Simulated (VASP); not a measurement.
# CrCuO2 (R-3m) in VASP: a series of runs

CrCuO2 is run at these levels: PBEsol; tasks: single point.

All numbers are computed with VASP 6.6.1; they aren't measurements. Logs are shortened: lines on timing, memory, paths and dates and some standing lists are left out, and cuts for length are marked.

### 1 The cell of the first run

Symmetry: R-3m, No. 166, trigonal system. Conventional cell: a = 2.640 Å, b = 2.640 Å, c = 15.183 Å, α = 90.00°, β = 90.00°, γ = 120.00°. Within 2.3 Å of Cr (site symmetry -3m) lie 6 O at 1.77 Å. Cu (site symmetry -3m) has 2 O at 1.64 Å within 2.2 Å. O (site symmetry 3m) has 1 Cu at 1.64 Å and 3 Cr at 1.77 Å within 2.2 Å.

### 2 Single point, PBEsol, collinear spin, ferromagnetic start (7.64 Å³/atom)

INCAR

```
SYSTEM = CrCuO2
ALGO = Normal ; EDIFF = 1E-6
ENCUT = 600 ; GGA = PS
GGA_COMPAT = .FALSE. ; ISIF = 2
ISMEAR = -1 ; ISPIN = 2
LASPH = .TRUE. ; LCHARG = .FALSE.
LMAXMIX = 4 ; LORBIT = 11
LREAL = .FALSE. ; LWAVE = .FALSE.
MAGMOM = 3 0 0 0 ; NBANDS = 30
NELM = 200 ; PREC = Accurate
SIGMA = 0.08
```

KPOINTS

```
k-points
0
G
  11 11 11
  0 0 0
```

POSCAR

```
CrCuO2
1.0
    1.3200468794      0.7621294212      5.0610528099
   -1.3200468794      0.7621294212      5.0610528099
    0.0000000000     -1.5242588423      5.0610528099
Cr Cu O
1 1 2
Direct
    0.5000000000      0.5000000000      0.5000000000
    0.0000000000      0.0000000000      0.0000000000
    0.1079200000      0.1079200000      0.1079200000
    0.8920800000      0.8920800000      0.8920800000
```

Potentials or basis: VASP PAW PBE potentials, release 64 (Cr_pv, Cu, O).

Run with:

```
> cat potpaw_PBE.64/Cr_pv/POTCAR potpaw_PBE.64/Cu/POTCAR potpaw_PBE.64/O/POTCAR > POTCAR
> mpirun -np 1 vasp_std > vasp.out
```

OUTCAR:

```text
SYSTEM = CrCuO2
   EDIFF = 1E-6
   ENCUT = 600
   GGA = PS
   ISIF = 2
   ISMEAR = -1
   ISPIN = 2
   LASPH = .TRUE.
   LORBIT = 11
   LREAL = .FALSE.
   NELM = 200
   PREC = Accurate

 ion  position               nearest neighbor table
   1  0.500  0.500  0.500-   3 1.77   3 1.77   4 1.77   4 1.77   3 1.77   4 1.77   2 2.95   2 2.95
                             2 2.95   2 2.95   2 2.95   2 2.95
   2  0.000  0.000  0.000-   3 1.64   4 1.64   1 2.95   1 2.95   1 2.95   1 2.95   1 2.95   1 2.95

   3  0.108  0.108  0.108-   2 1.64   1 1.77   1 1.77   1 1.77
   4  0.892  0.892  0.892-   2 1.64   1 1.77   1 1.77   1 1.77

  LATTYP: Found a trigonal (rhomboedric) cell.
 ALAT       =     5.2856050328
 COS(alpha) =     0.8752561078

  Lattice vectors:

 A1 = (   1.3200468794,   0.7621294212,   5.0610528099)
 A2 = (  -1.3200468794,   0.7621294212,   5.0610528099)
 A3 = (   0.0000000000,  -1.5242588423,   5.0610528099)

Analysis of symmetry for initial positions (statically):
=====================================================================
 Subroutine PRICEL returns:
 Original cell was already a primitive cell.

 Routine SETGRP: Setting up the symmetry group for a
 trigonal (rhombohedral) supercell.

 Subroutine GETGRP returns: Found 12 space group operations
 (whereof 12 operations were pure point group operations)
 out of a pool of 12 trial point group operations.

The static configuration has the point symmetry D_3d.

Analysis of symmetry for dynamics (positions and initial velocities):
=====================================================================
 Subroutine PRICEL returns:
 Original cell was already a primitive cell.

 Routine SETGRP: Setting up the symmetry group for a
 trigonal (rhombohedral) supercell.

 Subroutine GETGRP returns: Found 12 space group operations
 (whereof 12 operations were pure point group operations)
 out of a pool of 12 trial point group operations.

The dynamic configuration has the point symmetry D_3d.

Analysis of structural, dynamic, and magnetic symmetry:
=====================================================================
 Subroutine PRICEL returns:
 Original cell was already a primitive cell.

 Routine SETGRP: Setting up the symmetry group for a
 trigonal (rhombohedral) supercell.

 Subroutine GETGRP returns: Found 12 space group operations
 (whereof 12 operations were pure point group operations)
 out of a pool of 12 trial point group operations.

The overall configuration has the point symmetry D_3d.

 Subroutine INISYM returns: Found 12 space group operations
 (whereof 12 operations are pure point group operations),
 and found     1 'primitive' translations

----------------------------------------------------------------------------------------

                                     Primitive cell

  volume of cell :      30.5499

  direct lattice vectors                    reciprocal lattice vectors
     1.320046879  0.762129421  5.061052810     0.378774427  0.218685517  0.065862449
    -1.320046879  0.762129421  5.061052810    -0.378774427  0.218685517  0.065862449
     0.000000000 -1.524258842  5.061052810     0.000000000 -0.437371034  0.065862449

  length of vectors
     5.285605033  5.285605033  5.285605033     0.442302254  0.442302254  0.442302254

  position of ions in fractional coordinates (direct lattice)
     0.500000000  0.500000000  0.500000000
     0.000000000  0.000000000  0.000000000
     0.107920000  0.107920000  0.107920000
     0.892080000  0.892080000  0.892080000

  ion indices of the primitive-cell ions
   primitive index   ion index
                 1           1
                 2           2
                 3           3
                 4           4

----------------------------------------------------------------------------------------

 KPOINTS: k-points

Automatic generation of k-mesh.
 Grid dimensions read from file:
 generate k-points for:   11   11   11

 Generating k-lattice:

  Cartesian coordinates                     Fractional coordinates (reciprocal lattice)
     0.034434039  0.019880502  0.005987495     0.090909091  0.000000000  0.000000000
    -0.034434039  0.019880502  0.005987495     0.000000000  0.090909091  0.000000000
     0.000000000 -0.039761003  0.005987495     0.000000000  0.000000000  0.090909091

  Length of vectors
     0.040209296  0.040209296  0.040209296

  Shift w.r.t. Gamma in fractional coordinates (k-lattice)
     0.000000000  0.000000000  0.000000000

 Subroutine IBZKPT returns following result:
 ===========================================

 Found    146 irreducible k-points:

 Following reciprocal coordinates:
            Coordinates               Weight
  0.000000  0.000000  0.000000      1.000000
  0.090909 -0.000000 -0.000000      6.000000
  0.181818 -0.000000 -0.000000      6.000000
  0.272727  0.000000  0.000000      6.000000
  0.363636 -0.000000 -0.000000      6.000000
  0.454545  0.000000  0.000000      6.000000
[... 16 lines left out ...]
 -0.272727  0.181818  0.000000     12.000000
 -0.181818  0.181818  0.000000      6.000000
 [... further k-points ...]
   k-points           NKPTS =    146   k-points in BZ     NKDIM =    146   number of bands    NBANDS=     30
   number of dos      NEDOS =    301   number of ions     NIONS =      4
   total plane-waves  NPLWV =  74088
   dimension x,y,z NGX =    42 NGY =   42 NGZ =   42
   dimension x,y,z NGXF=    84 NGYF=   84 NGZF=   84
   ions per type =               1   1   2
   NGX,Y,Z   is equivalent  to a cutoff of  13.21, 13.21, 13.21 a.u.
   NGXF,Y,Z  is equivalent  to a cutoff of  26.42, 26.42, 26.42 a.u.
 SYSTEM =  CrCuO2
   PREC   = accura    normal or accurate (medium, high low for compatibility)
   ISTART =      0    job   : 0-new  1-cont  2-samecut
   ICHARG =      2    charge: 1-file 2-atom 10-const
   ISPIN  =      2    spin polarized calculation?
   LNONCOLLINEAR =      F non collinear calculations
   LSORBIT =      F    spin-orbit coupling
   LASPH  =      T    aspherical Exc in radial PAW
   ENCUT  =  600.0 eV  44.10 Ry    6.64 a.u.  10.56 10.56 10.56*2*pi/ulx,y,z
   NELM   =    200;   NELMIN=  2; NELMDL= -5     # of ELM steps
   EDIFF  = 0.1E-05   stopping-criterion for ELM
   LREAL  =      F    real-space projection
   EDIFFG = 0.1E-04   stopping-criterion for IOM
   NSW    =      0    number of steps for IOM
   IBRION =     -1    ionic relax: 0-MD 1-quasi-New 2-CG
   NFREE  =      0    steps in history (QN), initial steepest desc. (CG)
   ISIF   =      2    stress and relaxation
   ISYM   =      2    0-nonsym 1-usesym 2-fastsym
   POTIM  = 0.5000    time-step for ionic-motion
   TEBEG  =    0.0;   TEEND  =   0.0 temperature during run
   PSTRESS=    0.0 pullay stress
   NELECT =      35.0000    total number of electrons
   NUPDOWN=      -1.0000    fix difference up-down
   EMIN   =  10.00;   EMAX   =-10.00  energy-range for DOS
   EFERMI =   0.00;   METHOD = LEGACY
   ISMEAR =    -1;   SIGMA  =   0.08  broadening in eV -4-tet -1-fermi 0-gaus
   EFERMI_NEDOS =   21; number of points for ismear=-14 and -15
   IALGO  =     38    algorithm
   IMIX   =      4    mixing-type and parameters
     AMIX     =   0.40;   BMIX     =  1.00
     AMIX_MAG =   1.60;   BMIX_MAG =  1.00
  volume/ion in A,a.u.               =       7.64        51.54
  Fermi-wavevector in a.u.,A,eV,Ry     =   1.713013  3.237126 39.925142  2.934415
  Thomas-Fermi vector in A             =   2.790836
   LORBIT       =     11    0 simple, 1 ext, 2 COOP (PROOUT), +10 PAW based schemes
   GGA     = PS    functional components
   LHFCALC =     F    Hartree Fock is set to
   AEXX    =    0.0000 exact exchange contribution
   IVDW    =     0    specifies the selected vdW correction
   LEPSILON=     F    determine dielectric tensor
   LRPA    =     F    only Hartree local field effects (RPA)
 spin polarized calculation
  energy-cutoff  :      600.00
  volume of cell :       30.55
 maximum number of plane-waves:      1041
   NGX = 21   NGY = 21   NGZ = 21

 number of electron      34.9999995 magnetization       2.7891036

 Free energy of the ion-electron system (eV)
  ---------------------------------------------------
  ext. energy  EPLUGINS =         0.00000000
  ---------------------------------------------------
  free energy    TOTEN  =       -26.65996209 eV

  energy without entropy =      -26.63246057  energy(sigma->0) =      -26.64621133

 E-fermi :  11.6370     XC(G=0): -13.9859

 val. band max:       11.6341781092   @ k =  -0.3636   0.2727   0.0000
 cond. band min:      11.6372329550   @ k =  -0.3636  -0.3636   0.1818
 fundamental gap:      0.0030548458
 Fermi energy:        11.6370460564

 spin component 1

 k-point     1 :       0.0000    0.0000    0.0000
  band No.  band energies     occupation
      1     -33.2605      1.00000
      2     -32.9786      1.00000
      3     -32.9786      1.00000
      4     -12.6262      1.00000
      5      -9.7753      1.00000
      6      -0.8799      1.00000
[... 757 lines left out ...]
     28      27.3141      0.00000
     29      27.8196      0.00000

 [... further k-points ...]

 spin component 2

 k-point     1 :       0.0000    0.0000    0.0000
  band No.  band energies     occupation
      1     -30.7810      1.00000
      2     -30.4773      1.00000
      3     -30.4773      1.00000
      4     -12.3684      1.00000
      5      -9.5257      1.00000
      6      -0.4400      1.00000
[... 757 lines left out ...]
     28      28.0731      0.00000
     29      28.6911      0.00000

 [... further k-points ...]

 [bands above 29 left out]

------------------------ aborting loop because EDIFF is reached ----------------------------------------

  FORCE on cell =-STRESS in cart. coord.  units (eV):
  Direction    XX          YY          ZZ          XY          YZ          ZX
  --------------------------------------------------------------------------------------
  -------------------------------------------------------------------------------------
  Total       22.5313744     22.5313744     33.9712932      0.0000000      0.0000000      0.0000000
  in kB     1181.6478384   1181.6478384   1781.6092548      0.0000000      0.0000000      0.0000000
  external PRESSURE =    1381.6349772 kB  Pullay stress =       0.0000000 kB

 VOLUME and BASIS-vectors are now :
 -----------------------------------------------------------------------------
  energy-cutoff  :      600.00
  volume of cell :       30.55
      direct lattice vectors                 reciprocal lattice vectors
     1.320046879  0.762129421  5.061052810     0.378774427  0.218685517  0.065862449
    -1.320046879  0.762129421  5.061052810    -0.378774427  0.218685517  0.065862449
     0.000000000 -1.524258842  5.061052810     0.000000000 -0.437371034  0.065862449

 POSITION                                       TOTAL-FORCE (eV/Angst)
 -----------------------------------------------------------------------------------
      0.00000      0.00000      7.59158         0.000000     -0.000000     -0.000000
      0.00000      0.00000      0.00000         0.000000     -0.000000     -0.000000
      0.00000      0.00000      1.63857         0.000000     -0.000000     -1.566958
      0.00000      0.00000     13.54459         0.000000      0.000000      1.566958
 -----------------------------------------------------------------------------------
    total drift:                                0.000000      0.000000     -0.000000

  FREE ENERGIE OF THE ION-ELECTRON SYSTEM (eV)
  ---------------------------------------------------
  free  energy   TOTEN  =       -26.6599620879 eV

  energy  without entropy=      -26.6324605677  energy(sigma->0) =      -26.64621133

 total charge

# of ion       s       p       d       tot
------------------------------------------
    1        0.440   6.717   4.808  11.965
    2        0.606   0.662   9.301  10.568
    3        1.571   3.719   0.000   5.290
    4        1.571   3.719   0.000   5.290
--------------------------------------------------
tot          4.189  14.816  14.108  33.113

 magnetization (x)

# of ion       s       p       d       tot
------------------------------------------
    1        0.026   0.034   2.418   2.478
    2        0.034   0.021   0.038   0.094
    3       -0.001   0.060   0.000   0.060
    4       -0.001   0.060   0.000   0.060
--------------------------------------------------
tot          0.059   0.177   2.456   2.692
```

It took 22 min on 1 thread of Oxide Virtual Turin-like, shared host; peak memory 0.47 GiB.

Results:

* Free energy: -26.6600 eV
* Pressure: 138.2 GPa
* Largest force: 1.567 eV/Å
* Net moment: 2.79 μB per cell
* Site moments: Cr +2.48; Cu +0.09; O +0.06 μB
* Valence electrons inside the program's atomic spheres: Cr 11.96; Cu 10.57; O 5.29

Forces in eV/Å, atoms in the order of the input:
```
Cr   0.000  0.000  0.000
Cu   0.000  0.000  0.000
O    0.000  0.000 -1.567
O    0.000  0.000  1.567
```

Stress tensor (GPa, compression positive):
```
118.16   0.00   0.00
  0.00 118.16   0.00
  0.00   0.00 178.16
```

Levels at points of the mesh, in eV from the Fermi level:
Spin up:
| k point | band 17 | band 18 | band 19 | band 20 | band 21 | band 22 |
| --- | --- | --- | --- | --- | --- | --- |
| (0.00, 0.00, 0.00) | -1.88 | -1.88 | -1.16 | 3.37 | 4.10 | 4.10 |
Spin down:
| k point | band 14 | band 15 | band 16 | band 17 | band 18 | band 19 |
| --- | --- | --- | --- | --- | --- | --- |
| (0.00, 0.00, 0.00) | -4.14 | -3.56 | -3.56 | 0.59 | 0.59 | 0.83 |

Caveat: the stress differs along the axes, from 118 to 178 GPa; an empty level that is flat over the whole mesh can mark a ghost state of the potentials, or a narrow d or f band; the PAW data sets were made with another functional, which shifts forces and pressure a little; semilocal functionals often make such compounds metallic where correlation or magnetic order opens a gap, which also shifts bond lengths. With open d or f shells a metallic result of PBEsol can be an artefact of self-interaction; +U or a hybrid may open a gap.

[end of part 1 of 2]
